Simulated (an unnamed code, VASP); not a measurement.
**ZnAu2 in VASP and in the unnamed code**

File INCAR:

```
SYSTEM = ZnAu2
PREC     = Accurate       ! precision mode
ENCUT    = 500            ! plane-wave cutoff, eV
EDIFF    = 1E-7           ! SCF threshold, eV
ISMEAR   = 0              ! smearing method
SIGMA    = 0.1            ! smearing width, eV
LREAL    = .False.        ! projectors in reciprocal space
LASPH    = .True.         ! aspherical terms in the spheres
NELM     = 120            ! most SCF steps
ALGO     = Normal         ! electronic algorithm
ISIF     = 3              ! what is computed and relaxed
LWAVE    = .False.        ! write WAVECAR
LCHARG   = .False.        ! write CHGCAR
GGA      = PE             ! functional
IBRION   = 2              ! ionic algorithm
NSW      = 90             ! ionic steps
EDIFFG   = -0.04          ! ionic threshold
GGA_COMPAT= .False.      
NELMIN   = 4
```

File KPOINTS:

```
Automatic mesh
0
Gamma
  8 8 8
  0 0 0
```

POSCAR

```
ZnAu2
1.0
   -1.7104003211      1.7104003211      4.1958257877
    1.7104003211     -1.7104003211      4.1958257877
    1.7104003211      1.7104003211     -4.1958257877
Zn Au
1 2
Direct
    0.0000000000      0.0000000000      0.0000000000
    0.6650000000      0.6650000000      0.0000000000
    0.3350000000      0.3350000000      0.0000000000
```

Input for the unnamed code:

```yaml
crystal:
  lattice:
    - [-1.7104003211, 1.7104003211, 4.1958257877]
    - [1.7104003211, -1.7104003211, 4.1958257877]
    - [1.7104003211, 1.7104003211, -4.1958257877]
  atoms:
    - { symbol: Zn, position: [0.0, 0.0, 0.0] }
    - { symbol: Au, position: [0.665, 0.665, 0.0] }
    - { symbol: Au, position: [0.335, 0.335, 0.0] }
basis:
  ecutwfc: 420
kpoints:
  mp_grid: { grid: [8, 8, 8] }
hamiltonian:
  xc: pbe
scf:
  occupations: { method: gaussian, width: 0.1 }
  lower_state_search: "off"
output:
  forces: true
  stress: true
  eigenvalues: true
relax:
  adjacent_minimum: "off"
  f_tol: 0.04
  max_steps: 70
  cell: { stress_tol: 0.4 }
```

Alike in both runs: task relaxation of cell and atoms; functional PBE; k mesh 8 × 8 × 8; occupations gaussian, width 0.1 eV; no spin polarisation.

```csv
,VASP,unnamed code
version,VASP 6.6.1,unnamed code
potentials or method,"VASP PAW PBE potentials, release 64 (Zn, Au)","scalar-relativistic, plane waves, PAW"
plane-wave cutoff (eV),500,420
valence electrons in the cell,34,50
```

```tsv
	VASP	unnamed code	unnamed code less VASP
gap on the k mesh at the Fermi level, each at its own relaxed structure (eV)	none	none	-
relaxed volume (Å³/atom)	16.83	16.77	-0.059
relaxed length of the cell vector where the two differ most in proportion (Å)	5.247	5.256	+0.0087
```

A gap of «none» marks a metal or a gap that the smearing closes. VASP's potentials hold 34 valence electrons a cell and the unnamed code's 50, so a difference there can come from the potentials and not from the codes.

Spin-orbit coupling is off throughout.

How long it took:

- unnamed code: 20 s of wall time on 1 thread of an Intel Xeon 6975P-C (Granite Rapids), started by `dft run input.yaml --threads 1 --pin off --max-ram 2560MiB --backend cpu --events-out ev --progress --plain --runs-dir out`.

Each run was timed once on a shared host, so it is rough. The unnamed code's time covers its whole relaxation, of 8 steps. The unnamed code was a development build.
